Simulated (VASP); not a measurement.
# Cr (Im-3m) in VASP: further runs, part 2 of 2

VASP 6.6.1.

## Step 4: Single point, PBEsol

INCAR

```
SYSTEM = Cr
ALGO     = Fast           ! electronic algorithm
EDIFF    = 1E-6           ! SCF threshold, eV
ENCUT    = 520            ! plane-wave cutoff, eV
GGA      = PS             ! functional
ISIF     = 2              ! what is computed and relaxed
ISMEAR   = 0              ! smearing method
LASPH    = .True.         ! aspherical terms in the spheres
LCHARG   = .False.        ! write CHGCAR
LREAL    = .False.        ! projectors in reciprocal space
LWAVE    = .False.        ! write WAVECAR
NBANDS   = 12             ! bands
NELM     = 80             ! most SCF steps
PREC     = Accurate       ! precision mode
SIGMA    = 0.1            ! smearing width, eV
```

KPOINTS

```
k-points
0
Gamma
  20 20 20
  0 0 0
```

POSCAR

```
Cr
1.0
   -1.4070850358      1.4070850358      1.4070850358
    1.4070850358     -1.4070850358      1.4070850358
    1.4070850358      1.4070850358     -1.4070850358
Cr
1
Direct
    0.0000000000      0.0000000000      0.0000000000
```

Potentials or basis: VASP PAW PBE potentials, release 64 (Cr_pv).

The run is started by

```bash
cat potpaw_PBE.64/Cr_pv/POTCAR > POTCAR
mpirun -np 1 vasp_std > vasp.out
```

OUTCAR:

```text
SYSTEM = Cr
   EDIFF = 1E-6
   ENCUT = 520
   GGA = PS
   ISIF = 2
   ISMEAR = 0
   LASPH = .True.
   LREAL = .False.
   NELM = 80
   PREC = Accurate

 ion  position               nearest neighbor table
   1  0.000  0.000  0.000-

  LATTYP: Found a body centered cubic cell.
 ALAT       =     2.8141700716

  Lattice vectors:

 A1 = (  -1.4070850358,   1.4070850358,   1.4070850358)
 A2 = (   1.4070850358,  -1.4070850358,   1.4070850358)
 A3 = (   1.4070850358,   1.4070850358,  -1.4070850358)

Analysis of symmetry for initial positions (statically):
=====================================================================
 Subroutine PRICEL returns:
 Original cell was already a primitive cell.

 Routine SETGRP: Setting up the symmetry group for a
 body centered cubic supercell.

 Subroutine GETGRP returns: Found 48 space group operations
 (whereof 48 operations were pure point group operations)
 out of a pool of 48 trial point group operations.

The static configuration has the point symmetry O_h .

Analysis of symmetry for dynamics (positions and initial velocities):
=====================================================================
 Subroutine PRICEL returns:
 Original cell was already a primitive cell.

 Routine SETGRP: Setting up the symmetry group for a
 body centered cubic supercell.

 Subroutine GETGRP returns: Found 48 space group operations
 (whereof 48 operations were pure point group operations)
 out of a pool of 48 trial point group operations.

The dynamic configuration has the point symmetry O_h .

 Subroutine INISYM returns: Found 48 space group operations
 (whereof 48 operations are pure point group operations),
 and found     1 'primitive' translations

----------------------------------------------------------------------------------------

                                     Primitive cell

  volume of cell :      11.1435

  direct lattice vectors                    reciprocal lattice vectors
    -1.407085036  1.407085036  1.407085036     0.000000000  0.355344551  0.355344551
     1.407085036 -1.407085036  1.407085036     0.355344551  0.000000000  0.355344551
     1.407085036  1.407085036 -1.407085036     0.355344551  0.355344551  0.000000000

  length of vectors
     2.437142773  2.437142773  2.437142773     0.502533083  0.502533083  0.502533083

  position of ions in fractional coordinates (direct lattice)
     0.000000000  0.000000000  0.000000000

  ion indices of the primitive-cell ions
   primitive index   ion index
                 1           1

----------------------------------------------------------------------------------------

 KPOINTS: k-points

Automatic generation of k-mesh.
 Grid dimensions read from file:
 generate k-points for:   20   20   20

 Generating k-lattice:

  Cartesian coordinates                     Fractional coordinates (reciprocal lattice)
     0.000000000  0.017767228  0.017767228     0.050000000  0.000000000  0.000000000
     0.017767228  0.000000000  0.017767228     0.000000000  0.050000000  0.000000000
     0.017767228  0.017767228  0.000000000     0.000000000  0.000000000  0.050000000

  Length of vectors
     0.025126654  0.025126654  0.025126654

  Shift w.r.t. Gamma in fractional coordinates (k-lattice)
     0.000000000  0.000000000  0.000000000

 Subroutine IBZKPT returns following result:
 ===========================================

 Found    256 irreducible k-points:

 Following reciprocal coordinates:
            Coordinates               Weight
  0.000000  0.000000  0.000000      1.000000
  0.050000  0.000000  0.000000     12.000000
  0.100000  0.000000  0.000000     12.000000
  0.150000  0.000000  0.000000     12.000000
  0.200000  0.000000  0.000000     12.000000
  0.250000  0.000000  0.000000     12.000000
[... 16 lines left out ...]
  0.200000  0.100000  0.000000     48.000000
  0.250000  0.100000  0.000000     48.000000
 [... further k-points ...]
   k-points           NKPTS =    256   k-points in BZ     NKDIM =    256   number of bands    NBANDS=     12
   number of dos      NEDOS =    301   number of ions     NIONS =      1
   total plane-waves  NPLWV =   5832
   dimension x,y,z NGX =    18 NGY =   18 NGZ =   18
   dimension x,y,z NGXF=    36 NGYF=   36 NGZF=   36
   ions per type =               1
   NGX,Y,Z   is equivalent  to a cutoff of  12.28, 12.28, 12.28 a.u.
   NGXF,Y,Z  is equivalent  to a cutoff of  24.56, 24.56, 24.56 a.u.
 SYSTEM =  Cr
   PREC   = accura    normal or accurate (medium, high low for compatibility)
   ISTART =      0    job   : 0-new  1-cont  2-samecut
   ICHARG =      2    charge: 1-file 2-atom 10-const
   ISPIN  =      1    spin polarized calculation?
   LNONCOLLINEAR =      F non collinear calculations
   LSORBIT =      F    spin-orbit coupling
   LASPH  =      T    aspherical Exc in radial PAW
   ENCUT  =  520.0 eV  38.22 Ry    6.18 a.u.   4.53  4.53  4.53*2*pi/ulx,y,z
   NELM   =     80;   NELMIN=  2; NELMDL= -5     # of ELM steps
   EDIFF  = 0.1E-05   stopping-criterion for ELM
   LREAL  =      F    real-space projection
   EDIFFG = 0.1E-04   stopping-criterion for IOM
   NSW    =      0    number of steps for IOM
   IBRION =     -1    ionic relax: 0-MD 1-quasi-New 2-CG
   NFREE  =      0    steps in history (QN), initial steepest desc. (CG)
   ISIF   =      2    stress and relaxation
   ISYM   =      2    0-nonsym 1-usesym 2-fastsym
   POTIM  = 0.5000    time-step for ionic-motion
   TEBEG  =    0.0;   TEEND  =   0.0 temperature during run
   PSTRESS=    0.0 pullay stress
   NELECT =      12.0000    total number of electrons
   NUPDOWN=      -1.0000    fix difference up-down
   EMIN   =  10.00;   EMAX   =-10.00  energy-range for DOS
   EFERMI =   0.00;   METHOD = LEGACY
   ISMEAR =     0;   SIGMA  =   0.10  broadening in eV -4-tet -1-fermi 0-gaus
   EFERMI_NEDOS =   21; number of points for ismear=-14 and -15
   IALGO  =     68    algorithm
   IMIX   =      4    mixing-type and parameters
     AMIX     =   0.40;   BMIX     =  1.00
     AMIX_MAG =   1.60;   BMIX_MAG =  1.00
  volume/ion in A,a.u.               =      11.14        75.20
  Fermi-wavevector in a.u.,A,eV,Ry     =   1.678011  3.170982 38.310227  2.815722
  Thomas-Fermi vector in A             =   2.762176
   LORBIT       =      0    0 simple, 1 ext, 2 COOP (PROOUT), +10 PAW based schemes
   GGA     = PS    functional components
   LHFCALC =     F    Hartree Fock is set to
   AEXX    =    0.0000 exact exchange contribution
   IVDW    =     0    specifies the selected vdW correction
   LEPSILON=     F    determine dielectric tensor
   LRPA    =     F    only Hartree local field effects (RPA)
 non-spin polarized calculation
 RMM-DIIS sequential band-by-band and
 Gauss-broadening in eV      SIGMA  =   0.10
  energy-cutoff  :      520.00
  volume of cell :       11.14
 maximum number of plane-waves:       321
   NGX =  9   NGY =  9   NGZ =  9

 number of electron      12.0000013 magnetization

 Free energy of the ion-electron system (eV)
  ---------------------------------------------------
  ext. energy  EPLUGINS =         0.00000000
  ---------------------------------------------------
  free energy    TOTEN  =       -10.24554752 eV

  energy without entropy =      -10.24229262  energy(sigma->0) =      -10.24392007

 E-fermi :  11.3611     XC(G=0): -14.0460

 val. band max:       11.3570532948   @ k =   0.1000   0.0500   0.0500
 cond. band min:      11.3775047002   @ k =   0.4500   0.1000   0.0000
 fundamental gap:      0.0204514053
 Fermi energy:        11.3610928075

 k-point     1 :       0.0000    0.0000    0.0000
  band No.  band energies     occupation
      1     -31.1868      2.00000
      2     -31.1868      2.00000
      3     -31.1868      2.00000
      4       3.3320      2.00000
      5      10.3868      2.00000
      6      10.3868      2.00000
      7      10.3868      2.00000
      8      12.5106      0.00000
      9      12.5106      0.00000
     10      18.4519      0.00000
     11      33.9110      0.00000
     12      33.9110      0.00000
[... 331 lines left out ...]
 k-point    24 :       0.2500    0.1000    0.0000
  band No.  band energies     occupation
      1     -31.8885      2.00000
      2     -31.4117      2.00000
      3     -31.2267      2.00000
      4       6.5694      2.00000
      5       9.2771      2.00000
      6       9.8425      2.00000
      7      12.1272      0.00000
      8      12.8160      0.00000
      9      13.2049      0.00000
     10      18.4514      0.00000
     11      26.8758      0.00000
     12      29.9044      0.00000

 [... further k-points ...]
[... 5 lines left out ...]
  --------------------------------------------------------------------------------------
  -------------------------------------------------------------------------------------
  Total       -0.0333012     -0.0333012     -0.0333012      0.0000000     -0.0000000     -0.0000000
  in kB       -4.7879481     -4.7879481     -4.7879481      0.0000000     -0.0000000     -0.0000000
  external PRESSURE =      -4.7879481 kB  Pullay stress =       0.0000000 kB

 VOLUME and BASIS-vectors are now :
 -----------------------------------------------------------------------------
  energy-cutoff  :      520.00
  volume of cell :       11.14
      direct lattice vectors                 reciprocal lattice vectors
    -1.407085036  1.407085036  1.407085036     0.000000000  0.355344551  0.355344551
     1.407085036 -1.407085036  1.407085036     0.355344551  0.000000000  0.355344551
     1.407085036  1.407085036 -1.407085036     0.355344551  0.355344551  0.000000000

 POSITION                                       TOTAL-FORCE (eV/Angst)
 -----------------------------------------------------------------------------------
      0.00000      0.00000      0.00000        -0.000000      0.000000      0.000000
 -----------------------------------------------------------------------------------
    total drift:                                0.000000      0.000000      0.000000

  FREE ENERGIE OF THE ION-ELECTRON SYSTEM (eV)
  ---------------------------------------------------
  free  energy   TOTEN  =       -10.2455475232 eV

  energy  without entropy=      -10.2422926153  energy(sigma->0) =      -10.24392007
```

Run time: 43 s. Hardware: 1 thread of Intel Xeon 8259CL, shared host; peak memory 0.14 GiB.

What came out:

```
Free energy            : -10.2455 eV
Pressure               : -0.5 GPa
Band gap on the k mesh : zero (band 6 reaches 13.94 eV, above the bottom of band 7 at 10.39 eV)
```

Caveat: the PAW data sets were made with another functional, which shifts forces and pressure a little; the run has no spin polarisation.

## Step 5: The runs side by side

| task | cell | k mesh | cutoff (eV) | gap on the mesh (eV) | pressure (GPa) |
| --- | --- | --- | --- | --- | --- |
| relaxation of cell and atoms | relaxed from a = 2.438 Å, angles 109.5°, 1 atom | 20 × 20 × 20 | 600 | none | 0.0 |
| single point | a = 2.438 Å, angles 109.5°, 1 atom | 10 × 10 × 10 | 500 | none | -0.5 |
| single point | a = 2.437 Å, angles 109.5°, 1 atom | 20 × 20 × 20 | 520 | none | -0.5 |

Alike in all rows: level PBEsol; potentials or basis VASP PAW PBE potentials, release 64 (Cr_pv); no spin polarisation; smearing gaussian 0.1 eV.

Caveats: the PAW data sets were made with another functional, which shifts forces and pressure a little; the run has no spin polarisation.

Absolute energies hang on the potentials; compare differences alone.
